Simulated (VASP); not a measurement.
A run of VASP 6.6.1 is set up as follows.

POSCAR

```
Mn
1.0
    2.7400000000      0.0000000000      0.0000000000
    0.0000000000      2.7400000000      0.0000000000
    0.0000000000      0.0000000000      2.7400000000
Mn
2
Direct
    0.0000000000      0.0000000000      0.0000000000
    0.5000000000      0.5000000000      0.5000000000
```

INCAR.step1

```
SYSTEM = Mn
PREC     = Accurate       ! precision mode
ENCUT    = 550            ! plane-wave cutoff, eV
ISMEAR   = -1             ! smearing method
SIGMA    = 0.05           ! smearing width, eV
LREAL    = .False.        ! projectors in reciprocal space
LASPH    = .True.         ! aspherical terms in the spheres
NELM     = 200            ! most SCF steps
ISPIN    = 2              ! spin polarisation
MAGMOM   = 3.3 -1.3       ! initial moments
LMAXMIX  = 4              ! l up to which the mixer works
NBANDS   = 24             ! bands
GGA      = PE             ! functional
ALGO     = Normal         ! electronic algorithm
EDIFF    = 1E-5           ! SCF threshold, eV
LWAVE    = .True.         ! write WAVECAR
LCHARG   = .False.        ! write CHGCAR
GGA_COMPAT= .False.
```

INCAR.step2

```
SYSTEM = Mn
PREC     = Accurate       ! precision mode
ENCUT    = 550            ! plane-wave cutoff, eV
EDIFF    = 1E-6           ! SCF threshold, eV
ISMEAR   = -1             ! smearing method
SIGMA    = 0.05           ! smearing width, eV
LREAL    = .False.        ! projectors in reciprocal space
LASPH    = .True.         ! aspherical terms in the spheres
NELM     = 200            ! most SCF steps
ALGO     = Normal         ! electronic algorithm
ISIF     = 2              ! what is computed and relaxed
LWAVE    = .False.        ! write WAVECAR
LCHARG   = .False.        ! write CHGCAR
ISPIN    = 2              ! spin polarisation
MAGMOM   = 3.3 -1.3       ! initial moments
LORBIT   = 11             ! projections on sites
LMAXMIX  = 4              ! l up to which the mixer works
METAGGA  = R2SCAN         ! meta-GGA
LMIXTAU  = .True.       
NBANDS   = 24             ! bands
ISTART   = 1            
GGA_COMPAT= .False.
```

KPOINTS

```
regular mesh
0
Gamma
  6 6 6
  0 0 0
```

Potentials or basis: VASP PAW PBE potentials, release 64 (Mn_pv).

Launch:

```bash
$ cat potpaw_PBE.64/Mn_pv/POTCAR > POTCAR
$ cp INCAR.step1 INCAR
$ mpirun -np 1 vasp_std > vasp.out
$ cp INCAR.step2 INCAR
$ mpirun -np 1 vasp_std > vasp.out
```

(1) What does it give for the band gap on the k mesh?

(2) Estimate the net moment.

(3) Estimate the site moments.

Answers

(1) zero (filled and empty bands overlap).

(2) 2.01 μB per cell.

(3) Mn +1.02 μB.

Caveat: the k points lie up to 0.38 Å⁻¹ apart, too coarse for converged energies and pressures of a metal.

Time and hardware: the r2SCAN single point behind this (2 atoms in its input) took 2.8 min (wall time) on one MPI rank of Intel Xeon 8259CL. The host was shared, so the time is rough.
